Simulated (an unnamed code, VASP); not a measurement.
**One calculation of Sb, two programs**

Contents of INCAR:

```
PREC = Accurate
ENCUT = 520
EDIFF = 1E-6
ISMEAR = 0
SIGMA = 0.1
LREAL = F
LASPH = T
NELM = 150
ALGO = Normal
ISIF = 2
LWAVE = F
LCHARG = F
MAGMOM = 0 0 0 0 0 0
LORBIT = 11
LSORBIT = T
GGA_COMPAT = F
LORBMOM = T
GGA = PE
IVDW = 12
NBANDS = 22
```

Contents of KPOINTS:

```
regular mesh
0
Gamma
  12 12 12
```

Contents of POSCAR:

```
Sb
1.0
    2.1616083255      1.2480051486      3.6796745288
   -2.1616083255      1.2480051486      3.6796745288
    0.0000000000     -2.4960102972      3.6796745288
Sb
2
Direct
    0.2361487235      0.2361487235      0.2361487235
    0.7638512765      0.7638512765      0.7638512765
```

Input for the unnamed code:

```yaml
crystal:
  lattice:
    - [2.1616083255, 1.2480051486, 3.6796745288]
    - [-2.1616083255, 1.2480051486, 3.6796745288]
    - [0.0, -2.4960102972, 3.6796745288]
  atoms:
    - { symbol: Sb, position: [0.2361487235, 0.2361487235, 0.2361487235] }
    - { symbol: Sb, position: [0.7638512765, 0.7638512765, 0.7638512765] }
basis:
  ecutwfc: 420
kpoints:
  mp_grid: { grid: [12, 12, 12] }
  band_path:
    path:
      - [[0.0, 0.0, 0.0], [0.5, 0.5, 0.5], [0.75664617, 0.24335383, 0.5]]
      - [[0.5, -0.24335383, 0.24335383], [0.5, 0.0, 0.0], [0.0, 0.0, 0.0], [0.37167692, -0.37167692, 0.0]]
      - [[0.62832308, 0.0, 0.37167692], [0.5, 0.0, 0.5], [0.0, 0.0, 0.0]]
    npoints: 10
hamiltonian:
  xc: pbe
  dispersion: d3bj
scf:
  occupations: { method: gaussian, width: 0.1 }
output:
  forces: true
  stress: true
  eigenvalues: true
  populations: true
  dos: { projected: true, de: 0.02 }
  bader: false
  write_density: true
  write_potential: true
  elf: true
  volumetric_format: npy
magnetization:
  noncollinear: true
  spin_orbit: true
```

Alike in both runs: task single point; functional PBE; dispersion D3(BJ); k mesh 12 × 12 × 12; occupations gaussian, width 0.1 eV; non-collinear spin, spin-orbit coupling.

```csv
,VASP,unnamed code
version,VASP 6.6.1,unnamed code
potentials or method,"VASP PAW PBE potentials, release 64 (Sb)","plane waves, PAW"
plane-wave cutoff (eV),520,420
valence electrons in the cell,10,30
```

VASP gave:

| Property | Result |
| --- | --- |
| pressure (GPa) | 0.2 |
| rms of the force components (eV/Å) | 0.025 |

Estimate the unnamed code's values.

pressure (GPa): 0.1; rms of the force components (eV/Å): 0.001.

Atom by atom the forces differ by 0.024 eV/Å (rms over components). VASP's potentials hold 10 valence electrons a cell and the unnamed code's 30, so a difference there can come from the potentials and not from the codes.

Run times:

- unnamed code: 111 s of wall time on 1 thread (processor not recorded), started by `dft run input.yaml --threads 1 --pin off --max-ram 2560MiB --backend cpu --events-out ev --progress --plain --runs-dir out`.

Each time is that of a single run on a shared host, so it is rough. A time includes anything else that the run computed. The unnamed code was a development build.
